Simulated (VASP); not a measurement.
# NbN in VASP: notebook

Runs on NbN. Level: PBE+D3(BJ). Tasks: single point.

Program: VASP 6.6.1. These are calculated values, not measurements. Logs are shortened: lines on timing, memory, paths and dates and some standing lists are left out, and cuts for length are marked.

## Step 1: The cell of the first run

The cell holds a slab with vacuum, 4 atoms: a = 3.115 Å, b = 3.115 Å, c = 19.264 Å, α = 90.00°, β = 90.00°, γ = 120.00°.

## Step 2: Single point, PBE+D3(BJ), collinear spin

INCAR

```
PREC     = Accurate       # precision mode
ENCUT    = 520            # plane-wave cutoff, eV
EDIFF    = 1E-6           # SCF threshold, eV
ISMEAR   = 0              # smearing method
SIGMA    = 0.1            # smearing width, eV
LREAL    = False          # projectors in reciprocal space
LASPH    = True           # aspherical terms in the spheres
NELM     = 200            # most SCF steps
ALGO     = Normal         # electronic algorithm
ISIF     = 2              # what is computed and relaxed
LWAVE    = False          # write WAVECAR
LCHARG   = False          # write CHGCAR
ISPIN    = 2              # spin polarisation
MAGMOM   = 0 0 0 3        # initial moments
LORBIT   = 11             # projections on sites
LMAXMIX  = 4              # l up to which the mixer works
LDIPOL   = True         
IDIPOL   = 3            
DIPOL    = 0.5 0.5 0.314
GGA      = PE             # functional
IVDW     = 12             # dispersion correction
NBANDS   = 30             # bands
GGA_COMPAT= False        
NELMDL   = -8
```

KPOINTS

```
Automatic mesh
0
Gamma
  9 9 1
```

POSCAR

```
NbN
1.0
    3.1149508386      0.0000000000      0.0000000000
   -1.5574754193      2.6976265578      0.0000000000
    0.0000000000      0.0000000000     19.2644701029
Nb N
2 2
Direct
    0.3333333333      0.6666666667      0.3251825806
    0.6666666667      0.3333333333      0.2076361290
    0.0000000000      0.0000000000      0.2664093548
    1.2222222222     -0.2222222222      0.4554742516
```

Potentials or basis: VASP PAW PBE potentials, release 64 (Nb_sv, N).

Started as:

```sh
cat potpaw_PBE.64/Nb_sv/POTCAR potpaw_PBE.64/N/POTCAR > POTCAR
mpirun -np 1 vasp_std > vasp.out
```

OUTCAR:

```text
PREC = Accurate
   ENCUT = 520
   EDIFF = 1E-6
   ISMEAR = 0
   LREAL = False
   LASPH = True
   NELM = 200
   ISIF = 2
   ISPIN = 2
   LORBIT = 11
   GGA = PE
   IVDW = 12
   NELMDL = -8
 IVDW          = 12

 ion  position               nearest neighbor table
   1  0.333  0.667  0.325-   3 2.13   3 2.13   3 2.13   2 2.89   2 2.89   2 2.89
   2  0.667  0.333  0.208-   3 2.13   3 2.13   3 2.13   1 2.89   1 2.89   1 2.89
   3  0.000  0.000  0.266-   2 2.13   1 2.13   2 2.13   1 2.13   2 2.13   1 2.13
   4  0.222  0.778  0.455-

  LATTYP: Found a hexagonal cell.
 ALAT       =     3.1149508386
 C/A-ratio  =     6.1845181838

  Lattice vectors:

 A1 = (   3.1149508386,   0.0000000000,   0.0000000000)
 A2 = (  -1.5574754193,   2.6976265578,   0.0000000000)
 A3 = (   0.0000000000,   0.0000000000,  19.2644701029)

Analysis of symmetry for initial positions (statically):
=====================================================================
 Subroutine PRICEL returns:
 Original cell was already a primitive cell.

 Routine SETGRP: Setting up the symmetry group for a
 hexagonal supercell.

 Subroutine GETGRP returns: Found  2 space group operations
 (whereof  2 operations were pure point group operations)
 out of a pool of 24 trial point group operations.

The static configuration has the point symmetry C_1h.

Analysis of symmetry for dynamics (positions and initial velocities):
=====================================================================
 Subroutine PRICEL returns:
 Original cell was already a primitive cell.

 Routine SETGRP: Setting up the symmetry group for a
 hexagonal supercell.

 Subroutine GETGRP returns: Found  2 space group operations
 (whereof  2 operations were pure point group operations)
 out of a pool of 24 trial point group operations.

The dynamic configuration has the point symmetry C_1h.

Analysis of structural, dynamic, and magnetic symmetry:
=====================================================================
 Subroutine PRICEL returns:
 Original cell was already a primitive cell.

 Routine SETGRP: Setting up the symmetry group for a
 hexagonal supercell.

 Subroutine GETGRP returns: Found  2 space group operations
 (whereof  2 operations were pure point group operations)
 out of a pool of 24 trial point group operations.

The overall configuration has the point symmetry C_1h.

 Subroutine INISYM returns: Found  2 space group operations
 (whereof  2 operations are pure point group operations),
[... 131 lines left out ...]
 Gauss-broadening in eV      SIGMA  =   0.10
  energy-cutoff  :      520.00
  volume of cell :      161.88
 maximum number of plane-waves:      4386
   NGX = 11   NGY = 11   NGZ = 71

 dipolmoment           0.000000      0.000000     -0.170347 electrons x Angstroem

 number of electron      36.0000000 magnetization       2.0426567

 dipolmoment           0.000000      0.000000      0.115896 electrons x Angstroem

 Free energy of the ion-electron system (eV)
  ---------------------------------------------------
  ext. energy  EPLUGINS =         0.00000000
  ---------------------------------------------------
  free energy    TOTEN  =       -32.87525162 eV

  energy without entropy =      -32.85593230  energy(sigma->0) =      -32.86559196

 E-fermi :  -0.8290     XC(G=0):  -4.8829

 val. band max:       -0.8515408084   @ k =   0.3333   0.0000   0.0000
 cond. band min:      -0.8164045517   @ k =   0.3333   0.2222   0.0000
 fundamental gap:      0.0351362566
 Fermi energy:        -0.8289525627

 spin component 1

 k-point     1 :       0.0000    0.0000    0.0000
  band No.  band energies     occupation
      1     -56.3874      1.00000
      2     -56.2273      1.00000
      3     -32.9926      1.00000
      4     -32.1290      1.00000
      5     -32.1230      1.00000
      6     -32.0619      1.00000
[... 781 lines left out ...]
     29       8.0328      0.00000
     30       8.4603      0.00000

 [... further k-points ...]

 spin component 2

 k-point     1 :       0.0000    0.0000    0.0000
  band No.  band energies     occupation
      1     -56.4556      1.00000
      2     -56.2137      1.00000
      3     -33.0357      1.00000
      4     -32.2179      1.00000
      5     -32.2066      1.00000
      6     -32.1163      1.00000
[... 781 lines left out ...]
     29       8.0676      0.00000
     30       8.5213      0.00000

 [... further k-points ...]

------------------------ aborting loop because EDIFF is reached ----------------------------------------

 vacuum level on the upper side and lower side of the slab       (xc-potential included)         1.211        -1.215

 Edisp (eV)   -1.13503

 E8    (eV) :    -0.5196

  FORCE on cell =-STRESS in cart. coord.  units (eV):
  Direction    XX          YY          ZZ          XY          YZ          ZX
  --------------------------------------------------------------------------------------
  -------------------------------------------------------------------------------------
  Total       0.27304     0.31451    -5.17401     0.03591    -0.18297     0.31692
  in kB       2.70234     3.11278   -51.20916     0.35545    -1.81094     3.13669
  external pressure =      -15.13 kB  Pullay stress =        0.00 kB

 VOLUME and BASIS-vectors are now :
 -----------------------------------------------------------------------------
  energy-cutoff  :      520.00
  volume of cell :      161.88
      direct lattice vectors                 reciprocal lattice vectors
     3.114950839  0.000000000  0.000000000     0.321032354  0.185348116  0.000000000
    -1.557475419  2.697626558  0.000000000     0.000000000  0.370696232  0.000000000
     0.000000000  0.000000000 19.264470103     0.000000000  0.000000000  0.051909032

 POSITION                                       TOTAL-FORCE (eV/Angst)
 -----------------------------------------------------------------------------------
     -0.00000      1.79842      6.26447        -0.275884      0.159282      2.633863
      1.55748      0.89921      4.00000         0.030711     -0.017731     -0.347681
      0.00000      0.00000      5.13224         0.062796     -0.036255      0.046477
     -0.51916      2.09815      8.77447         0.182377     -0.105295     -2.332659
 -----------------------------------------------------------------------------------
    total drift:                               -0.000004      0.000002     -0.000175

  FREE ENERGIE OF THE ION-ELECTRON SYSTEM (eV)
  ---------------------------------------------------
  free  energy   TOTEN  =       -34.0102784612 eV

  energy  without entropy=      -33.9909591427  energy(sigma->0) =      -34.00061880

 vacuum level on the upper side and lower side of the slab         6.348         3.853

 total charge

# of ion       s       p       d       tot
------------------------------------------
    1        2.156   6.031   2.468  10.655
    2        2.167   6.035   2.455  10.657
    3        1.261   2.495   0.000   3.756
    4        1.356   1.940   0.000   3.296
--------------------------------------------------
tot          6.940  16.501   4.922  28.363

 magnetization (x)

# of ion       s       p       d       tot
------------------------------------------
    1       -0.010  -0.011  -0.153  -0.174
    2        0.002   0.005   0.085   0.092
    3       -0.001   0.002   0.000   0.001
    4        0.035   1.451   0.000   1.486
--------------------------------------------------
tot          0.026   1.447  -0.067   1.405
```

Run time: 11 min. Hardware: 1 thread of Oxide Virtual Turin-like, shared host; peak memory 0.41 GiB.

What came out:

```yaml
Free_energy: -34.0103 eV
Largest_force: 2.653 eV/Å
Net_moment: 2.04 μB per cell
Site_moments: Nb -0.17, +0.09; N +0.00, +1.49 μB
Valence_electrons_inside_the_program's_atomic_spheres: Nb 10.65, 10.66; N 3.76, 3.30
Dispersion_energy_per_atom: -0.284 eV
```

Forces in eV/Å, atoms in the order of the input:
```
Nb  -0.276  0.159  2.634
Nb   0.031 -0.018 -0.348
N    0.063 -0.036  0.046
N    0.182 -0.105 -2.333
```

## Step 3: Single point, PBE+D3(BJ), collinear spin

INCAR

```
PREC     = Accurate       # precision mode
ENCUT    = 520            # plane-wave cutoff, eV
EDIFF    = 1E-6           # SCF threshold, eV
ISMEAR   = 0              # smearing method
SIGMA    = 0.1            # smearing width, eV
LREAL    = F              # projectors in reciprocal space
LASPH    = T              # aspherical terms in the spheres
NELM     = 200            # most SCF steps
ALGO     = Normal         # electronic algorithm
ISIF     = 2              # what is computed and relaxed
LWAVE    = F              # write WAVECAR
LCHARG   = F              # write CHGCAR
ISPIN    = 2              # spin polarisation
MAGMOM   = 0 0 0 3        # initial moments
LORBIT   = 11             # projections on sites
LMAXMIX  = 4              # l up to which the mixer works
LDIPOL   = T            
IDIPOL   = 3            
DIPOL    = 0.5 0.5 0.325
GGA      = PE             # functional
IVDW     = 12             # dispersion correction
NBANDS   = 30             # bands
GGA_COMPAT= F            
NELMDL   = -8
```

KPOINTS is that of step 2.

Edit POSCAR of step 2 so:

```diff
@@ -11,2 +11,2 @@
     0.0000000000      0.0000000000      0.2664093548
-    1.2222222222     -0.2222222222      0.4554742516
+    1.2222222222     -0.2222222222      0.5021923806
```

Potentials or basis: VASP PAW PBE potentials, release 64 (Nb_sv, N).

Started as:

```sh
cat potpaw_PBE.64/Nb_sv/POTCAR potpaw_PBE.64/N/POTCAR > POTCAR
mpirun -np 1 vasp_std > vasp.out
```

Wall time 9.9 min (1 thread of Oxide Virtual Turin-like, shared host); peak memory 0.4 GiB.

It converged, with:

```
Free energy                                           : -32.8813 eV
Largest force                                         : 0.557 eV/Å
Net moment                                            : 2.69 μB per cell
Site moments                                          : Nb -0.02, +0.01; N -0.01, +1.86 μB
Valence electrons inside the program's atomic spheres : Nb 10.67, 10.66; N 3.75, 3.28
Dispersion energy per atom                            : -0.271 eV
```

Forces in eV/Å, atoms in the order of the input:
```
Nb  -0.040  0.023  0.513
Nb   0.007 -0.004  0.025
N   -0.006  0.004  0.017
N    0.039 -0.023 -0.555
```

Levels at points of the mesh, in eV from the Fermi level:
Spin up:
```
           k point  band 15  band 16  band 17  band 18  band 19  band 20  band 21  band 22  band 23  band 24
(0.00, 0.00, 0.00)    -1.43    -1.24    -1.23    -0.85    -0.84    -0.59     0.33     1.06     1.06     1.52
```
Spin down:
| k point | band 13 | band 14 | band 15 | band 16 | band 17 | band 18 | band 19 | band 20 |
| --- | --- | --- | --- | --- | --- | --- | --- | --- |
| (0.00, 0.00, 0.00) | -6.41 | -1.68 | -0.88 | -0.85 | -0.85 | -0.64 | 1.05 | 1.05 |
